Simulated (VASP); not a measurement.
## CsBr: single point with LDA

CsBr:

```xyz
2
Lattice="4.2966 0.0000 0.0000 0.0000 4.2966 0.0000 0.0000 0.0000 4.2966" Properties=species:S:1:pos:R:3 pbc="T T T"
Cs    0.0000    0.0000    0.0000
Br    2.1483    2.1483    2.1483
```

- Program: VASP 6.6.1
- Task: single point
- Functional: LDA
- Potentials or basis: VASP PAW LDA potentials, release 64 (Cs_sv, Br)
- Cutoff: 500 eV
- k mesh: 6 × 6 × 6
- Occupations: fermi-dirac, width 0.05 eV
- Spin: no spin polarisation

```yaml
Pressure: -1.7 GPa
Band_gap_on_the_k_mesh: 4.12 eV
```

Levels at points of the mesh, in eV from the valence-band top:
| k point | band 6 | band 7 | band 8 | band 9 | band 10 | band 11 |
| --- | --- | --- | --- | --- | --- | --- |
| (0.00, 0.00, 0.00) | 0.00 | 0.00 | 0.00 | 4.12 | 4.68 | 4.68 |
| (0.50, 0.00, 0.00) | -1.38 | -0.22 | -0.22 | 5.70 | 7.03 | 7.43 |
| (0.50, 0.50, 0.00) | -0.59 | -0.59 | 0.00 | 4.98 | 5.26 | 7.07 |
| (0.50, 0.50, 0.50) | -1.22 | -1.22 | -1.22 | 8.14 | 8.14 | 8.14 |

Run time: 21 s on 1 thread of Intel(R) Xeon(R) Platinum 8259CL CPU @ 2.50GHz (Skylake/Cascade Lake) (shared host), peak memory 0.16 GiB.

Caveat: spin-orbit coupling is left out, which moves the levels of the heavy elements.
